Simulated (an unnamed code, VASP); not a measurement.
# One calculation of Ta32F, two programs

INCAR

```
  PREC = Accurate
  ENCUT = 520
  EDIFF = 1E-6
  ISMEAR = 1
  SIGMA = 0.1
  LREAL = Auto
  LASPH = True
  NELM = 100
  ALGO = Normal
  ISIF = 2
  LWAVE = False
  LCHARG = True
  GGA = PE
  LELF = True
  LVHAR = True
  NBANDS = 202
  LUSENCCL = False
```

Contents of KPOINTS:

```
Automatic mesh
0
Gamma
  2 2 2
```

The input POSCAR:

```
Ta32F
1.0
    0.0000000000      6.6414755500      6.6414755500
    6.6414755500      0.0000000000      6.6414755500
    6.6414755500      6.6414755500      0.0000000000
Ta F
32 1
Direct
   -0.0035367500     -0.0021703900      0.0024674200
    0.1223417700      0.1211524300      0.1302864200
    0.2518582000      0.2466202100      0.2469743400
    0.3851999600      0.3644166500      0.3545915700
   -0.0035241700      0.0046656300      0.5021825600
    0.1239346700      0.1241591500      0.6259941100
    0.2403260300      0.2289599300      0.7712568500
    0.3751313700      0.3747286000      0.8794473400
   -0.0004426700      0.5001393900      0.0020048100
    0.1267723700      0.6230346800      0.1238914900
    0.2501574600      0.7537409300      0.2465619900
    0.3755660000      0.8758932300      0.3744163800
   -0.0038173100      0.4996662900      0.5006438500
    0.1038466300      0.6458565100      0.6358359200
    0.2497191700      0.7501887800      0.7520159800
    0.3735057600      0.8699491100      0.8791429700
    0.4985700800     -0.0021387500      0.0024118100
    0.6290619700      0.1209287900      0.1235595000
    0.7516424200      0.2482814700      0.2500788600
    0.8801467100      0.3762446100      0.3725719500
    0.5014288600     -0.0017597000      0.5001641500
    0.6289978700      0.1208796600      0.6255399200
    0.7519296600      0.2513801000      0.7489280000
    0.8738065400      0.3742939600      0.8761157200
    0.5030152200      0.4980389600     -0.0042663900
    0.6256001400      0.6258344600      0.1244363500
    0.7520231100      0.7532771000      0.2470617300
    0.8734211700      0.8764165900      0.3772472800
    0.5213776400      0.5095428400      0.4907722500
    0.6286923200      0.6276610100      0.6241014200
    0.7451193800      0.7533146200      0.7537173000
    0.8732726700      0.8767590700      0.8793161000
    0.3126153100      0.4379203900      0.5624852100
```

Input for the unnamed code:

```yaml
crystal:
  lattice:
    - [0.0, 6.64147555, 6.64147555]
    - [6.64147555, 0.0, 6.64147555]
    - [6.64147555, 6.64147555, 0.0]
  atoms:
    - { symbol: Ta, position: [-0.00353675, -0.00217039, 0.00246742] }
    - { symbol: Ta, position: [0.12234177, 0.12115243, 0.13028642] }
    - { symbol: Ta, position: [0.2518582, 0.24662021, 0.24697434] }
    - { symbol: Ta, position: [0.38519996, 0.36441665, 0.35459157] }
    - { symbol: Ta, position: [-0.00352417, 0.00466563, 0.50218256] }
    - { symbol: Ta, position: [0.12393467, 0.12415915, 0.62599411] }
    - { symbol: Ta, position: [0.24032603, 0.22895993, 0.77125685] }
    - { symbol: Ta, position: [0.37513137, 0.3747286, 0.87944734] }
    - { symbol: Ta, position: [-0.00044267, 0.50013939, 0.00200481] }
    - { symbol: Ta, position: [0.12677237, 0.62303468, 0.12389149] }
    - { symbol: Ta, position: [0.25015746, 0.75374093, 0.24656199] }
    - { symbol: Ta, position: [0.375566, 0.87589323, 0.37441638] }
    - { symbol: Ta, position: [-0.00381731, 0.49966629, 0.50064385] }
    - { symbol: Ta, position: [0.10384663, 0.64585651, 0.63583592] }
    - { symbol: Ta, position: [0.24971917, 0.75018878, 0.75201598] }
    - { symbol: Ta, position: [0.37350576, 0.86994911, 0.87914297] }
    - { symbol: Ta, position: [0.49857008, -0.00213875, 0.00241181] }
    - { symbol: Ta, position: [0.62906197, 0.12092879, 0.1235595] }
    - { symbol: Ta, position: [0.75164242, 0.24828147, 0.25007886] }
    - { symbol: Ta, position: [0.88014671, 0.37624461, 0.37257195] }
    - { symbol: Ta, position: [0.50142886, -0.0017597, 0.50016415] }
    - { symbol: Ta, position: [0.62899787, 0.12087966, 0.62553992] }
    - { symbol: Ta, position: [0.75192966, 0.2513801, 0.748928] }
    - { symbol: Ta, position: [0.87380654, 0.37429396, 0.87611572] }
    - { symbol: Ta, position: [0.50301522, 0.49803896, -0.00426639] }
    - { symbol: Ta, position: [0.62560014, 0.62583446, 0.12443635] }
    - { symbol: Ta, position: [0.75202311, 0.7532771, 0.24706173] }
    - { symbol: Ta, position: [0.87342117, 0.87641659, 0.37724728] }
    - { symbol: Ta, position: [0.52137764, 0.50954284, 0.49077225] }
    - { symbol: Ta, position: [0.62869232, 0.62766101, 0.62410142] }
    - { symbol: Ta, position: [0.74511938, 0.75331462, 0.7537173] }
    - { symbol: Ta, position: [0.87327267, 0.87675907, 0.8793161] }
    - { symbol: F, position: [0.31261531, 0.43792039, 0.56248521] }
basis:
  ecutwfc: 420
  xc_grid: 2
hamiltonian:
  xc: pbe
  pseudopotentials: { kind: paw, paw: { folder: soft_1 } }
kpoints:
  mp_grid: { grid: [2, 2, 2] }
scf:
  occupations: { method: methfessel_paxton, width: 0.1 }
  max_iter: 140
output:
  forces: true
  eigenvalues: true
checkpoint:
  write: "../q0.top.mesh.run"
  compress: false
  write_wavefunctions: false
  write_every: 100000
```

Alike in both runs: task single point; functional PBE; k mesh 2 × 2 × 2; occupations methfessel-paxton of order 1, width 0.1 eV; no spin polarisation.

|  | VASP | unnamed code |
| --- | --- | --- |
| version | VASP 6.6.1 | unnamed code |
| potentials or method | VASP PAW PBE potentials, release 64 (Ta_pv, F) | plane-wave PAW DFT |
| plane-wave cutoff (eV) | 520 | 420 |
| valence electrons in the cell | 359 | 423 |

VASP gave:

* rms of the force components (eV/Å): 0.221

Q: Estimate the unnamed code's values.

A: rms of the force components (eV/Å): 0.214.

Atom by atom the forces differ by 0.009 eV/Å (rms over components). With one functional, cell and mesh, what is left measures potentials, basis and numerics. VASP's potentials hold 359 valence electrons a cell and the unnamed code's 423, so a difference there can come from the potentials and not from the codes.

The k mesh is coarse, so the values compare programs but aren't converged. Neither program's run includes spin-orbit coupling.

Cost of the runs:

|  | unnamed code | VASP |
| --- | --- | --- |
| wall time | 4.1 s | not given |
| run on | 2 threads | 1 MPI rank |
| processor | AMD EPYC 7R13 (Zen 3) | AMD EPYC 7R13 (Zen 3) |
| GPUs | 1 NVIDIA H100 GPU | 1 NVIDIA H100 GPU |
| launch command | not recorded | `mpirun -np 1 vasp_std > vasp.out` |

Each time is that of a single run on a shared host, so it is rough. A run may also have computed things that aren't shown. The unnamed code was a development build. These times show the scale of the cost.
